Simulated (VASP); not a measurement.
# Al12O in VASP: single point with PBE

Aim: the single point of Al12O with PBE.

All numbers are computed with VASP 6.6.1; they aren't measurements. Logs are shortened: lines on timing, memory, paths and dates and some standing lists are left out, and cuts for length are marked.

### Step 1. The cell of the first run

The cell holds a slab with vacuum, 13 atoms: a = 5.714 Å, b = 5.714 Å, c = 21.175 Å, α = 90.00°, β = 90.00°, γ = 90.00°.

### Step 2. Single point, PBE, collinear spin, ferromagnetic start

File INCAR:

```
SYSTEM = Al12O
  ALGO = Normal
  DIPOL = 0.5 0.5 0.300
  EDIFF = 1E-7
  ENCUT = 520
  GGA = PE
  IDIPOL = 3
  ISIF = 2
  ISMEAR = 0
  ISPIN = 2
  LASPH = .TRUE.
  LCHARG = .TRUE.
  LDIPOL = .TRUE.
  LELF = .TRUE.
  LORBIT = 11
  LREAL = .FALSE.
  LVACPOTAV = .TRUE.
  LVHAR = .TRUE.
  LWAVE = .FALSE.
  MAGMOM = 0 0 0 0 0 0 0 0 0 0 0 0 2
  NBANDS = 37
  NELM = 150
  PREC = Accurate
  SIGMA = 0.1
```

File KPOINTS:

```
k-points
0
G
  5 5 1
  0 0 0
```

File POSCAR:

```
Al12O
1.0
    5.7143028096      0.0000000000      0.0000000000
    0.0000000000      5.7143028096      0.0000000000
    0.0000000000      0.0000000000     21.1750228481
Al O
12 1
Direct
    0.2500000000      0.2500000000      0.1889018033
    0.2500000000      0.7500000000      0.1889018033
    0.7500000000      0.2500000000      0.1889018033
    0.7500000000      0.7500000000      0.1889018033
    0.0000000000      0.0000000000      0.2873686073
    0.0000000000      0.5000000000      0.2873686073
    0.5000000000      0.0000000000      0.2873686073
    0.5000000000      0.5000000000      0.2873686073
    0.2500000000      0.2500000000      0.3860691394
    0.2500000000      0.7500000000      0.3860691394
    0.7500000000      0.2500000000      0.3860691394
    0.7500000000      0.7500000000      0.3860691394
    0.4166666667      0.4166666667      0.4545460431
```

Potentials or basis: VASP PAW PBE potentials, release 64 (Al, O).

Started as:

```
> cat potpaw_PBE.64/Al/POTCAR potpaw_PBE.64/O/POTCAR > POTCAR
> mpirun -np 1 vasp_std > vasp.out
```

OUTCAR:

```text
SYSTEM = Al12O
   EDIFF = 1E-7
   ENCUT = 520
   GGA = PE
   ISIF = 2
   ISMEAR = 0
   ISPIN = 2
   LASPH = .TRUE.
   LORBIT = 11
   LREAL = .FALSE.
   NELM = 150
   PREC = Accurate

 ion  position               nearest neighbor table
   1  0.250  0.250  0.189-   2 2.86   3 2.86   2 2.86   3 2.86   7 2.90   8 2.90   5 2.90   6 2.90

   2  0.250  0.750  0.189-   1 2.86   4 2.86   1 2.86   4 2.86   7 2.90   8 2.90   5 2.90   6 2.90

   3  0.750  0.250  0.189-   1 2.86   4 2.86   4 2.86   1 2.86   7 2.90   8 2.90   5 2.90   6 2.90
[... 4 lines left out ...]
                            11 2.91  12 2.91   9 2.91  10 2.91
   6  0.000  0.500  0.287-   5 2.86   8 2.86   5 2.86   8 2.86   1 2.90   2 2.90   3 2.90   4 2.90
                            11 2.91  12 2.91   9 2.91  10 2.91
   7  0.500  0.000  0.287-   5 2.86   8 2.86   8 2.86   5 2.86   1 2.90   2 2.90   3 2.90   4 2.90
                            11 2.91  12 2.91   9 2.91  10 2.91
   8  0.500  0.500  0.287-   6 2.86   7 2.86   7 2.86   6 2.86   1 2.90   2 2.90   3 2.90   4 2.90
                            11 2.91  12 2.91   9 2.91  10 2.91
   9  0.250  0.250  0.386-  13 1.98  11 2.86  10 2.86  10 2.86  11 2.86   6 2.91   7 2.91   8 2.91
                             5 2.91
  10  0.250  0.750  0.386-  13 2.58  12 2.86   9 2.86   9 2.86  12 2.86   6 2.91   7 2.91   8 2.91
                             5 2.91
  11  0.750  0.250  0.386-  13 2.58  12 2.86   9 2.86  12 2.86   9 2.86   6 2.91   7 2.91   8 2.91
                             5 2.91
  12  0.750  0.750  0.386-  10 2.86  11 2.86  11 2.86  10 2.86   5 2.91   6 2.91   7 2.91   8 2.91

  13  0.417  0.417  0.455-   9 1.98  10 2.58  11 2.58

  LATTYP: Found a simple tetragonal cell.
 ALAT       =     5.7143028096
 C/A-ratio  =     3.7056179124

  Lattice vectors:

 A1 = (   5.7143028096,   0.0000000000,   0.0000000000)
 A2 = (   0.0000000000,   5.7143028096,   0.0000000000)
 A3 = (   0.0000000000,   0.0000000000,  21.1750228481)

Analysis of symmetry for initial positions (statically):
=====================================================================
 Subroutine PRICEL returns:
 Original cell was already a primitive cell.

 Routine SETGRP: Setting up the symmetry group for a
 simple tetragonal supercell.

 Subroutine GETGRP returns: Found  2 space group operations
 (whereof  2 operations were pure point group operations)
 out of a pool of 16 trial point group operations.

The static configuration has the point symmetry C_1h.

Analysis of symmetry for dynamics (positions and initial velocities):
=====================================================================
 Subroutine PRICEL returns:
 Original cell was already a primitive cell.

 Routine SETGRP: Setting up the symmetry group for a
 simple tetragonal supercell.

 Subroutine GETGRP returns: Found  2 space group operations
 (whereof  2 operations were pure point group operations)
 out of a pool of 16 trial point group operations.

The dynamic configuration has the point symmetry C_1h.

Analysis of structural, dynamic, and magnetic symmetry:
=====================================================================
 Subroutine PRICEL returns:
 Original cell was already a primitive cell.

 Routine SETGRP: Setting up the symmetry group for a
 simple tetragonal supercell.

 Subroutine GETGRP returns: Found  2 space group operations
 (whereof  2 operations were pure point group operations)
 out of a pool of 16 trial point group operations.

The overall configuration has the point symmetry C_1h.

 Subroutine INISYM returns: Found  2 space group operations
 (whereof  2 operations are pure point group operations),
 and found     1 'primitive' translations

----------------------------------------------------------------------------------------

                                     Primitive cell

  volume of cell :     691.4335

  direct lattice vectors                    reciprocal lattice vectors
     5.714302810  0.000000000  0.000000000     0.174999476  0.000000000  0.000000000
     0.000000000  5.714302810  0.000000000     0.000000000  0.174999476  0.000000000
     0.000000000  0.000000000 21.175022848     0.000000000  0.000000000  0.047225451

  length of vectors
     5.714302810  5.714302810 21.175022848     0.174999476  0.174999476  0.047225451

  position of ions in fractional coordinates (direct lattice)
     0.250000000  0.250000000  0.188901803
     0.250000000  0.750000000  0.188901803
     0.750000000  0.250000000  0.188901803
     0.750000000  0.750000000  0.188901803
     0.000000000  0.000000000  0.287368607
     0.000000000  0.500000000  0.287368607
[... 93 lines left out ...]
   EFERMI =   0.00;   METHOD = LEGACY
   ISMEAR =     0;   SIGMA  =   0.10  broadening in eV -4-tet -1-fermi 0-gaus
   EFERMI_NEDOS =   21; number of points for ismear=-14 and -15
   IALGO  =     38    algorithm
   IMIX   =      4    mixing-type and parameters
     AMIX     =   0.40;   BMIX     =  1.00
     AMIX_MAG =   1.60;   BMIX_MAG =  1.00
  volume/ion in A,a.u.               =      53.19       358.92
  Fermi-wavevector in a.u.,A,eV,Ry     =   0.643538  1.216111  5.634739  0.414142
  Thomas-Fermi vector in A             =   1.710571
   LORBIT       =     11    0 simple, 1 ext, 2 COOP (PROOUT), +10 PAW based schemes
   GGA     = PE    functional components
   LHFCALC =     F    Hartree Fock is set to
   AEXX    =    0.0000 exact exchange contribution
   IVDW    =     0    specifies the selected vdW correction
   LEPSILON=     F    determine dielectric tensor
   LRPA    =     F    only Hartree local field effects (RPA)
 spin polarized calculation
 Gauss-broadening in eV      SIGMA  =   0.10
  energy-cutoff  :      520.00
  volume of cell :      691.43
 maximum number of plane-waves:     18664
   NGX = 21   NGY = 21   NGZ = 79

 dipolmoment           0.000000      0.000000     -0.193450 electrons x Angstroem

 number of electron      41.9999995 magnetization       0.0000055

 dipolmoment           0.000000      0.000000      0.234137 electrons x Angstroem

 Free energy of the ion-electron system (eV)
  ---------------------------------------------------
  ext. energy  EPLUGINS =         0.00000000
  ---------------------------------------------------
  free energy    TOTEN  =       -48.00452276 eV

  energy without entropy =      -47.96541201  energy(sigma->0) =      -47.98496738

 E-fermi :  -1.1158     XC(G=0):  -3.9898

 val. band max:       -1.1425789813   @ k =  -0.4000   0.4000   0.0000
 cond. band min:      -1.0959291076   @ k =   0.2000   0.0000   0.0000
 fundamental gap:      0.0466498737
 Fermi energy:        -1.1157531685

 spin component 1

 k-point     1 :       0.0000    0.0000    0.0000
  band No.  band energies     occupation
      1     -17.8962      1.00000
      2     -11.2214      1.00000
      3      -9.0624      1.00000
      4      -6.8939      1.00000
      5      -6.8842      1.00000
      6      -6.7653      1.00000
[... 313 lines left out ...]
     32       1.9658      0.00000
     33       2.1157      0.00000
 Fermi energy:        -1.1157531685

 spin component 2

 k-point     1 :       0.0000    0.0000    0.0000
  band No.  band energies     occupation
      1     -17.8962      1.00000
      2     -11.2214      1.00000
      3      -9.0624      1.00000
      4      -6.8939      1.00000
      5      -6.8842      1.00000
      6      -6.7653      1.00000
[... 313 lines left out ...]
     32       1.9658      0.00000
     33       2.1157      0.00000
 [bands above 33 left out]

------------------------ aborting loop because EDIFF is reached ----------------------------------------

  FORCE on cell =-STRESS in cart. coord.  units (eV):
  Direction    XX          YY          ZZ          XY          YZ          ZX
  --------------------------------------------------------------------------------------
  -------------------------------------------------------------------------------------
  Total      -10.0037525    -10.0037525     -5.9528737      0.6124039     -1.3689409     -1.3689410
  in kB      -23.1805179    -23.1805179    -13.7938933      1.4190515     -3.1720856     -3.1720857
  external PRESSURE =     -20.0516430 kB  Pullay stress =       0.0000000 kB

 VOLUME and BASIS-vectors are now :
 -----------------------------------------------------------------------------
  energy-cutoff  :      520.00
  volume of cell :      691.43
      direct lattice vectors                 reciprocal lattice vectors
     5.714302810  0.000000000  0.000000000     0.174999476  0.000000000  0.000000000
     0.000000000  5.714302810  0.000000000     0.000000000  0.174999476  0.000000000
     0.000000000  0.000000000 21.175022848     0.000000000  0.000000000  0.047225451

 POSITION                                       TOTAL-FORCE (eV/Angst)
 -----------------------------------------------------------------------------------
      1.42858      1.42858      4.00000         0.009193      0.009193      0.095104
      1.42858      4.28573      4.00000         0.019701      0.006418      0.069297
      4.28573      1.42858      4.00000         0.006418      0.019701      0.069297
      4.28573      4.28573      4.00000        -0.031355     -0.031355      0.019734
      0.00000      0.00000      6.08504        -0.047697     -0.047697     -0.159720
      0.00000      2.85715      6.08504         0.089878      0.067482      0.081660
      2.85715      0.00000      6.08504         0.067482      0.089878      0.081660
      2.85715      2.85715      6.08504         0.019733      0.019733      0.025436
      1.42858      1.42858      8.17502         0.811967      0.811967      1.858043
      1.42858      4.28573      8.17502         0.250125     -0.559983      0.578335
      4.28573      1.42858      8.17502        -0.559983      0.250125      0.578335
      4.28573      4.28573      8.17502         0.110778      0.110778      0.021518
      2.38096      2.38096      9.62502        -0.746238     -0.746238     -3.318700
 -----------------------------------------------------------------------------------
    total drift:                               -0.000341     -0.000341      0.000020

  FREE ENERGIE OF THE ION-ELECTRON SYSTEM (eV)
  ---------------------------------------------------
  free  energy   TOTEN  =       -48.0045227562 eV

  energy  without entropy=      -47.9654120105  energy(sigma->0) =      -47.98496738

 vacuum level on the upper side and lower side of the slab         4.552         3.255

 total charge

# of ion       s       p       d       tot
------------------------------------------
    1        0.472   0.285   0.000   0.757
    2        0.473   0.285   0.000   0.758
    3        0.473   0.285   0.000   0.758
    4        0.472   0.286   0.000   0.758
    5        0.438   0.326   0.000   0.764
    6        0.431   0.326   0.000   0.757
    7        0.431   0.326   0.000   0.757
    8        0.428   0.336   0.000   0.764
    9        0.412   0.310   0.000   0.722
   10        0.456   0.273   0.000   0.729
   11        0.456   0.273   0.000   0.729
   12        0.474   0.277   0.000   0.750
   13        1.592   3.220   0.000   4.812
--------------------------------------------------
tot          7.010   6.807   0.000  13.817

 magnetization (x)

# of ion       s       p       d       tot
------------------------------------------
    1        0.000   0.000   0.000   0.000
    2        0.000   0.000   0.000   0.000
    3        0.000   0.000   0.000   0.000
    4        0.000   0.000   0.000   0.000
    5        0.000   0.000   0.000   0.000
    6       -0.000   0.000   0.000  -0.000
    7       -0.000   0.000   0.000  -0.000
    8       -0.000   0.000   0.000  -0.000
    9       -0.000   0.000   0.000  -0.000
   10        0.000   0.000   0.000   0.000
   11        0.000   0.000   0.000   0.000
   12        0.000   0.000   0.000   0.000
   13        0.000   0.000   0.000   0.000
--------------------------------------------------
tot          0.000   0.000   0.000   0.000
```

Run time: 13 min. Hardware: 1 thread of Intel Xeon Platinum 8559C (Emerald Rapids), shared host; peak memory 1 GiB.

Results:

- Free energy: -48.0045 eV
- Largest force: 3.482 eV/Å
- Band gap on the k mesh: zero (filled and empty bands overlap)
- Net moment: 0.00 μB per cell
- Valence electrons inside the program's atomic spheres: Al 0.76, 0.72, 0.73, 0.75 (each value once); O 4.81

Forces on the atoms (eV/Å):
```
Al   0.009  0.009  0.095
Al   0.020  0.006  0.069
Al   0.006  0.020  0.069
Al  -0.031 -0.031  0.020
Al  -0.048 -0.048 -0.160
Al   0.090  0.067  0.082
Al   0.067  0.090  0.082
Al   0.020  0.020  0.025
Al   0.812  0.812  1.858
Al   0.250 -0.560  0.578
Al  -0.560  0.250  0.578
Al   0.111  0.111  0.022
O   -0.746 -0.746 -3.319
```

The gap in the log of VASP goes by the Fermi energy; the results here count the filled bands.